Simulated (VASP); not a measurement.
# Ge (Pm-3m) in VASP: single point with PBE

Aim: the single point of Ge with PBE.

Everything below comes from runs of VASP 6.6.1. Logs are shortened: lines on timing, memory, paths and dates and some standing lists are left out, and cuts for length are marked.

## (1) The cell of the first run

Symmetry: Pm-3m, No. 221, cubic system. Conventional cell: a = 2.710 Å, b = 2.710 Å, c = 2.710 Å, α = 90.00°, β = 90.00°, γ = 90.00°. Within 3.6 Å of Ge (site symmetry m-3m) lie 6 Ge at 2.71 Å.

This isn't the form of Ge at room conditions, which is diamond.

## (2) Single point, PBE

INCAR

```
  PREC = Accurate
  ENCUT = 500
  EDIFF = 1E-6
  ISMEAR = -5
  SIGMA = 0.1
  LREAL = F
  LASPH = T
  NELM = 120
  ALGO = Normal
  ISIF = 2
  LWAVE = F
  LCHARG = T
  GGA = PE
  LELF = T
  LVHAR = T
  NBANDS = 13
  GGA_COMPAT = F
```

KPOINTS

```
regular mesh
0
Gamma
  20 20 20
```

POSCAR

```
Ge
1.0
    2.7104744361      0.0000000000      0.0000000000
    0.0000000000      2.7104744361      0.0000000000
    0.0000000000      0.0000000000      2.7104744361
Ge
1
Direct
    0.0000000000      0.0000000000      0.0000000000
```

Potentials or basis: VASP PAW PBE potentials, release 64 (Ge_d).

On the command line:

```
cat potpaw_PBE.64/Ge_d/POTCAR > POTCAR
mpirun -np 1 vasp_std > vasp.out
```

OUTCAR:

```text
PREC = Accurate
   ENCUT = 500
   EDIFF = 1E-6
   ISMEAR = -5
   LREAL = F
   LASPH = T
   NELM = 120
   ISIF = 2
   GGA = PE

 ion  position               nearest neighbor table
   1  0.000  0.000  0.000-

  LATTYP: Found a simple cubic cell.
 ALAT       =     2.7104744361

  Lattice vectors:

 A1 = (   2.7104744361,   0.0000000000,   0.0000000000)
 A2 = (   0.0000000000,   2.7104744361,   0.0000000000)
 A3 = (   0.0000000000,   0.0000000000,   2.7104744361)

Analysis of symmetry for initial positions (statically):
=====================================================================
 Subroutine PRICEL returns:
 Original cell was already a primitive cell.

 Routine SETGRP: Setting up the symmetry group for a
 simple cubic supercell.

 Subroutine GETGRP returns: Found 48 space group operations
 (whereof 48 operations were pure point group operations)
 out of a pool of 48 trial point group operations.

The static configuration has the point symmetry O_h .

Analysis of symmetry for dynamics (positions and initial velocities):
=====================================================================
 Subroutine PRICEL returns:
 Original cell was already a primitive cell.

 Routine SETGRP: Setting up the symmetry group for a
 simple cubic supercell.

 Subroutine GETGRP returns: Found 48 space group operations
 (whereof 48 operations were pure point group operations)
 out of a pool of 48 trial point group operations.

The dynamic configuration has the point symmetry O_h .

 Subroutine INISYM returns: Found 48 space group operations
 (whereof 48 operations are pure point group operations),
 and found     1 'primitive' translations

----------------------------------------------------------------------------------------

                                     Primitive cell

  volume of cell :      19.9130

  direct lattice vectors                    reciprocal lattice vectors
     2.710474436  0.000000000  0.000000000     0.368939100  0.000000000  0.000000000
     0.000000000  2.710474436  0.000000000     0.000000000  0.368939100  0.000000000
     0.000000000  0.000000000  2.710474436     0.000000000  0.000000000  0.368939100

  length of vectors
     2.710474436  2.710474436  2.710474436     0.368939100  0.368939100  0.368939100

  position of ions in fractional coordinates (direct lattice)
     0.000000000  0.000000000  0.000000000

  ion indices of the primitive-cell ions
   primitive index   ion index
                 1           1

----------------------------------------------------------------------------------------

 KPOINTS: regular mesh

Automatic generation of k-mesh.
 Grid dimensions read from file:
 generate k-points for:   20   20   20

 Generating k-lattice:

  Cartesian coordinates                     Fractional coordinates (reciprocal lattice)
     0.018446955  0.000000000  0.000000000     0.050000000  0.000000000  0.000000000
     0.000000000  0.018446955  0.000000000     0.000000000  0.050000000  0.000000000
     0.000000000  0.000000000  0.018446955     0.000000000  0.000000000  0.050000000

  Length of vectors
     0.018446955  0.018446955  0.018446955

  Shift w.r.t. Gamma in fractional coordinates (k-lattice)
     0.000000000  0.000000000  0.000000000

 TETIRR: Found   3982 inequivalent tetrahedra from    48000

 Subroutine IBZKPT returns following result:
 ===========================================

 Found    286 irreducible k-points:

 Following reciprocal coordinates:
            Coordinates               Weight
  0.000000  0.000000  0.000000      1.000000
  0.050000  0.000000  0.000000      6.000000
  0.100000  0.000000  0.000000      6.000000
  0.150000  0.000000  0.000000      6.000000
  0.200000  0.000000  0.000000      6.000000
  0.250000  0.000000  0.000000      6.000000
[... 16 lines left out ...]
  0.150000  0.100000  0.000000     24.000000
  0.200000  0.100000  0.000000     24.000000
 [... further k-points ...]
   k-points           NKPTS =    286   k-points in BZ     NKDIM =    286   number of bands    NBANDS=     13
   number of dos      NEDOS =    301   number of ions     NIONS =      1
   total plane-waves  NPLWV =   8000
   dimension x,y,z NGX =    20 NGY =   20 NGZ =   20
   dimension x,y,z NGXF=    40 NGYF=   40 NGZF=   40
   ions per type =               1
   NGX,Y,Z   is equivalent  to a cutoff of  12.27, 12.27, 12.27 a.u.
   NGXF,Y,Z  is equivalent  to a cutoff of  24.53, 24.53, 24.53 a.u.
 SYSTEM =  unknown system
   PREC   = accura    normal or accurate (medium, high low for compatibility)
   ISTART =      0    job   : 0-new  1-cont  2-samecut
   ICHARG =      2    charge: 1-file 2-atom 10-const
   ISPIN  =      1    spin polarized calculation?
   LNONCOLLINEAR =      F non collinear calculations
   LSORBIT =      F    spin-orbit coupling
   LASPH  =      T    aspherical Exc in radial PAW
   ENCUT  =  500.0 eV  36.75 Ry    6.06 a.u.   4.94  4.94  4.94*2*pi/ulx,y,z
   NELM   =    120;   NELMIN=  2; NELMDL= -5     # of ELM steps
   EDIFF  = 0.1E-05   stopping-criterion for ELM
   LREAL  =      F    real-space projection
   EDIFFG = 0.1E-04   stopping-criterion for IOM
   NSW    =      0    number of steps for IOM
   IBRION =     -1    ionic relax: 0-MD 1-quasi-New 2-CG
   NFREE  =      0    steps in history (QN), initial steepest desc. (CG)
   ISIF   =      2    stress and relaxation
   ISYM   =      2    0-nonsym 1-usesym 2-fastsym
   POTIM  = 0.5000    time-step for ionic-motion
   TEBEG  =    0.0;   TEEND  =   0.0 temperature during run
   PSTRESS=    0.0 pullay stress
   NELECT =      14.0000    total number of electrons
   NUPDOWN=      -1.0000    fix difference up-down
   EMIN   =  10.00;   EMAX   =-10.00  energy-range for DOS
   EFERMI =   0.00;   METHOD = LEGACY
   ISMEAR =    -5;   SIGMA  =   0.10  broadening in eV -4-tet -1-fermi 0-gaus
   EFERMI_NEDOS =   21; number of points for ismear=-14 and -15
   IALGO  =     38    algorithm
   IMIX   =      4    mixing-type and parameters
     AMIX     =   0.40;   BMIX     =  1.00
     AMIX_MAG =   1.60;   BMIX_MAG =  1.00
  volume/ion in A,a.u.               =      19.91       134.38
  Fermi-wavevector in a.u.,A,eV,Ry     =   1.455701  2.750876 28.831637  2.119066
  Thomas-Fermi vector in A             =   2.572705
   LORBIT       =      0    0 simple, 1 ext, 2 COOP (PROOUT), +10 PAW based schemes
   GGA     = PE    functional components
   LHFCALC =     F    Hartree Fock is set to
   AEXX    =    0.0000 exact exchange contribution
   IVDW    =     0    specifies the selected vdW correction
   LEPSILON=     F    determine dielectric tensor
   LRPA    =     F    only Hartree local field effects (RPA)
 non-spin polarized calculation
 Fermi weights with tetrahedron method with Bloechl corrections
  energy-cutoff  :      500.00
  volume of cell :       19.91
 maximum number of plane-waves:       518
 NGX is ok and might be reduce to    20

 number of electron      13.9999969 magnetization

 Free energy of the ion-electron system (eV)
  ---------------------------------------------------
  ext. energy  EPLUGINS =         0.00000000
  ---------------------------------------------------
  free energy    TOTEN  =        -4.27224566 eV

  energy without entropy =       -4.27224566  energy(sigma->0) =       -4.27224566

 E-fermi :   5.9142     XC(G=0): -10.9101

 val. band max:        5.9337208533   @ k =   0.3500   0.3500   0.3000
 cond. band min:       5.7999875862   @ k =   0.4500   0.4500   0.3500
 fundamental gap:     -0.1337332671
 Fermi energy:         5.9141946782

 k-point     1 :       0.0000    0.0000    0.0000
  band No.  band energies     occupation
      1     -18.7564      2.00000
      2     -18.7564      2.00000
      3     -18.5134      2.00000
      4     -18.5134      2.00000
      5     -18.5134      2.00000
      6      -6.8146      2.00000
      7      12.5037      0.00000
      8      12.5037      0.00000
      9      12.5037      0.00000
     10      15.9385      0.00000
     11      15.9385      0.00000
     12      18.3526      0.00000
     13      34.5250      0.00000

 k-point     2 :       0.0500    0.0000    0.0000
  band No.  band energies     occupation
      1     -18.7561      2.00000
      2     -18.7517      2.00000
      3     -18.5149      2.00000
      4     -18.5149      2.00000
      5     -18.5132      2.00000
      6      -6.7657      2.00000
      7      11.6970      0.00000
      8      12.5507      0.00000
      9      12.5507      0.00000
     10      15.9821      0.00000
     11      16.5817      0.00000
     12      18.6433      0.00000
     13      32.8939      0.00000

 k-point     3 :       0.1000    0.0000    0.0000
  band No.  band energies     occupation
      1     -18.7552      2.00000
      2     -18.7382      2.00000
      3     -18.5195      2.00000
      4     -18.5195      2.00000
      5     -18.5129      2.00000
      6      -6.6194      2.00000
      7      10.1705      0.00000
      8      12.6906      0.00000
      9      12.6906      0.00000
     10      16.1126      0.00000
     11      17.3655      0.00000
     12      19.7640      0.00000
     13      31.1014      0.00000
[... 305 lines left out ...]
 k-point    23 :       0.1500    0.1000    0.0000
  band No.  band energies     occupation
      1     -18.7417      2.00000
      2     -18.7093      2.00000
      3     -18.5331      2.00000
      4     -18.5259      2.00000
      5     -18.5183      2.00000
      6      -6.1811      2.00000
      7       8.6946      0.00000
      8      10.6471      0.00000
      9      13.1065      0.00000
     10      17.1531      0.00000
     11      19.7324      0.00000
     12      21.6747      0.00000
     13      26.5163      0.00000

 k-point    24 :       0.2000    0.1000    0.0000
  band No.  band energies     occupation
      1     -18.7391      2.00000
      2     -18.6833      2.00000
      3     -18.5424      2.00000
      4     -18.5348      2.00000
      5     -18.5175      2.00000
      6      -5.8427      2.00000
      7       7.1079     -0.12439
      8      10.9496      0.00000
      9      13.4177      0.00000
     10      17.4754      0.00000
     11      20.0490      0.00000
     12      23.3333      0.00000
     13      25.3891      0.00000

 [... further k-points ...]
[... 5 lines left out ...]
  --------------------------------------------------------------------------------------
  -------------------------------------------------------------------------------------
  Total       -0.0365325     -0.0365325     -0.0365325     -0.0000000      0.0000000     -0.0000000
  in kB       -2.9393652     -2.9393652     -2.9393652     -0.0000000      0.0000000     -0.0000000
  external PRESSURE =      -2.9393652 kB  Pullay stress =       0.0000000 kB

 VOLUME and BASIS-vectors are now :
 -----------------------------------------------------------------------------
  energy-cutoff  :      500.00
  volume of cell :       19.91
      direct lattice vectors                 reciprocal lattice vectors
     2.710474436  0.000000000  0.000000000     0.368939100  0.000000000  0.000000000
     0.000000000  2.710474436  0.000000000     0.000000000  0.368939100  0.000000000
     0.000000000  0.000000000  2.710474436     0.000000000  0.000000000  0.368939100

 POSITION                                       TOTAL-FORCE (eV/Angst)
 -----------------------------------------------------------------------------------
      0.00000      0.00000      0.00000         0.000000      0.000000      0.000000
 -----------------------------------------------------------------------------------
    total drift:                                0.000000      0.000000      0.000000

  FREE ENERGIE OF THE ION-ELECTRON SYSTEM (eV)
  ---------------------------------------------------
  free  energy   TOTEN  =        -4.2722456585 eV

  energy  without entropy=       -4.2722456585  energy(sigma->0) =       -4.27224566
```

Run time: 70 s. Hardware: 1 thread of Intel Xeon 8481C, shared host; peak memory 0.18 GiB.

What came out:

| Item | Value |
| --- | --- |
| Free energy | -4.2722 eV |
| Pressure | -0.3 GPa |
| Band gap on the k mesh | zero (bands 7 and 8 overlap by 9.11 eV) |

Caveat: tetrahedron occupations give inexact forces and stress in metals.
